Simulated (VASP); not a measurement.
## RaS: single point with r2SCAN

RaS:

```
Ra S
1.0
     0.00000    3.31117    3.31117
     3.31117    0.00000    3.31117
     3.31117    3.31117    0.00000
Ra S
1 1
Direct
  0.50000 0.50000 0.50000
  0.00000 0.00000 0.00000
```

- Program: VASP 6.6.1
- Task: single point
- Functional: r2SCAN
- Potentials or basis: VASP PAW PBE potentials, release 64 (Ra_sv, S)
- Cutoff: 520 eV
- k mesh: 6 × 6 × 6
- Occupations: gaussian, width 0.05 eV
- Spin: no spin polarisation

```json
{
  "Pressure": "0.0 GPa",
  "Band gap on the k mesh": "2.79 eV"
}
```

Levels at points of the mesh, in eV from the valence-band top:
| k point | band 4 | band 5 | band 6 | band 7 | band 8 | band 9 | band 10 | band 11 | band 12 | band 13 |
| --- | --- | --- | --- | --- | --- | --- | --- | --- | --- | --- |
| (0.00, 0.00, 0.00) | -9.85 | -9.85 | -0.01 | -0.01 | -0.01 | 3.46 | 4.71 | 4.71 | 4.71 | 5.95 |
| (0.50, 0.00, 0.00) | -9.88 | -8.74 | -1.75 | -0.86 | -0.86 | 5.93 | 6.12 | 7.43 | 7.43 | 8.35 |
| (0.50, 0.50, 0.00) | -10.07 | -10.07 | -0.14 | 0.00 | 0.00 | 2.79 | 6.34 | 7.27 | 8.18 | 8.36 |

Wall time 56 s on 1 thread of Intel(R) Xeon(R) Platinum 8559C (Emerald Rapids), on a shared host, peak memory 0.23 GiB.

Caveat: the PAW data sets were made with another functional, which shifts forces and pressure a little; spin-orbit coupling is left out, which moves the levels of the heavy elements. A k mesh can miss the band edges.
